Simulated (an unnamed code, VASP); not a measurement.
## Two plane-wave programs on Si7N8O2

The input INCAR:

```
SYSTEM = Si7N8O2
ALGO = Normal ; EDIFF = 1E-7
EDIFFG = -0.04 ; ENCUT = 600
GGA = PE ; IBRION = 2
ISIF = 3 ; ISMEAR = 0
ISYM = 0 ; LASPH = .True.
LCHARG = .False. ; LREAL = Auto
LWAVE = .False. ; NELM = 60
NSW = 45 ; PREC = Accurate
SIGMA = 0.1
```

Contents of KPOINTS:

```
k-points
0
Gamma
  3 3 3
  0 0 0
```

Contents of POSCAR:

```
Si7N8O2
1.0
    5.4337642072     -0.3729776457     -0.4812255754
   -0.4118691026      6.9197445307      0.1185715769
   -0.4901575804      0.1337931341      5.5818564007
Si N O
7 8 2
Direct
    0.8230259929      0.4707348098      0.9625443626
    0.3796131938      0.4223335925      0.5315516675
    0.5675137309      0.0544630489      0.8237872710
    0.4568913918      0.0341480798      0.3407406704
    0.0851521316      0.8506616379      0.0083977844
    0.0619529825      0.6379340913      0.5124346492
    0.9720213494      0.2125618249      0.1934591176
    0.9706280310      0.6650726176      0.8014758794
    0.4939218984      0.9011194395      0.5983837157
    0.0584171348      0.8110684342      0.2972034034
    0.5780092497      0.3253109137      0.7831325081
    0.2602272642      0.2158967989      0.3626854699
    0.5241831872      0.5381117673      0.2889684901
    0.3878349859      0.9652787102      0.0378103579
    0.7463675700      0.5450170307      0.2649979551
    0.8957134859      0.0481583860      0.9515871068
    0.7426084794      0.1611967318      0.3416620327
```

Input for the unnamed code:

```yaml
crystal:
  lattice:
    - [5.4337642072, -0.3729776457, -0.4812255754]
    - [-0.4118691026, 6.9197445307, 0.1185715769]
    - [-0.4901575804, 0.1337931341, 5.5818564007]
  atoms:
    - { symbol: Si, position: [0.8230259929, 0.4707348098, 0.9625443626] }
    - { symbol: Si, position: [0.3796131938, 0.4223335925, 0.5315516675] }
    - { symbol: Si, position: [0.5675137309, 0.0544630489, 0.823787271] }
    - { symbol: Si, position: [0.4568913918, 0.0341480798, 0.3407406704] }
    - { symbol: Si, position: [0.0851521316, 0.8506616379, 0.0083977844] }
    - { symbol: Si, position: [0.0619529825, 0.6379340913, 0.5124346492] }
    - { symbol: Si, position: [0.9720213494, 0.2125618249, 0.1934591176] }
    - { symbol: "N", position: [0.970628031, 0.6650726176, 0.8014758794] }
    - { symbol: "N", position: [0.4939218984, 0.9011194395, 0.5983837157] }
    - { symbol: "N", position: [0.0584171348, 0.8110684342, 0.2972034034] }
    - { symbol: "N", position: [0.5780092497, 0.3253109137, 0.7831325081] }
    - { symbol: "N", position: [0.2602272642, 0.2158967989, 0.3626854699] }
    - { symbol: "N", position: [0.5241831872, 0.5381117673, 0.2889684901] }
    - { symbol: "N", position: [0.3878349859, 0.9652787102, 0.0378103579] }
    - { symbol: "N", position: [0.74636757, 0.5450170307, 0.2649979551] }
    - { symbol: O, position: [0.8957134859, 0.048158386, 0.9515871068] }
    - { symbol: O, position: [0.7426084794, 0.1611967318, 0.3416620327] }
  symmetry: { detect: false }
basis:
  ecutwfc: 420
kpoints:
  mp_grid: { grid: [3, 3, 3] }
hamiltonian:
  xc: pbe
scf:
  occupations: { method: gaussian, width: 0.1 }
  lower_state_search: "off"
output:
  forces: true
  stress: true
  eigenvalues: true
relax:
  adjacent_minimum: "off"
  f_tol: 0.04
  max_steps: 25
  cell: { stress_tol: 0.3 }
```

Alike in both runs: task relaxation of cell and atoms; functional PBE; k mesh 3 × 3 × 3; occupations gaussian, width 0.1 eV; no spin polarisation.

```csv
,VASP,unnamed code
version,VASP 6.6.1,unnamed code
potentials or method,"VASP PAW PBE potentials, release 64 (Si, N, O)","scalar-relativistic, plane waves, PAW"
plane-wave cutoff (eV),600,420
valence electrons in the cell,80,80
```

```csv
,VASP,unnamed code,unnamed code less VASP
"gap on the k mesh at the Fermi level, each at its own relaxed structure (eV)",1.50,1.51,+0.008
relaxed volume (Å³/atom),12.17,12.21,+0.040
relaxed length of the cell vector where the two differ most in proportion (Å),6.937,6.953,+0.0166
```

Noted on VASP's run: the standard files for N, O and F lose accuracy on very short bonds.

Time and hardware:

- unnamed code: 89 s of wall time on 2 threads of an Intel Xeon at 2.5 GHz (Skylake/Cascade Lake), started by `dft run input.yaml --threads 2 --pin off --max-ram 5120MiB --backend cpu --events-out ev --progress --plain --runs-dir out`.

Each time is that of a single run on a host shared with other jobs, which can slow it. The unnamed code's time covers its whole relaxation, of 5 steps. The unnamed code was a development build.
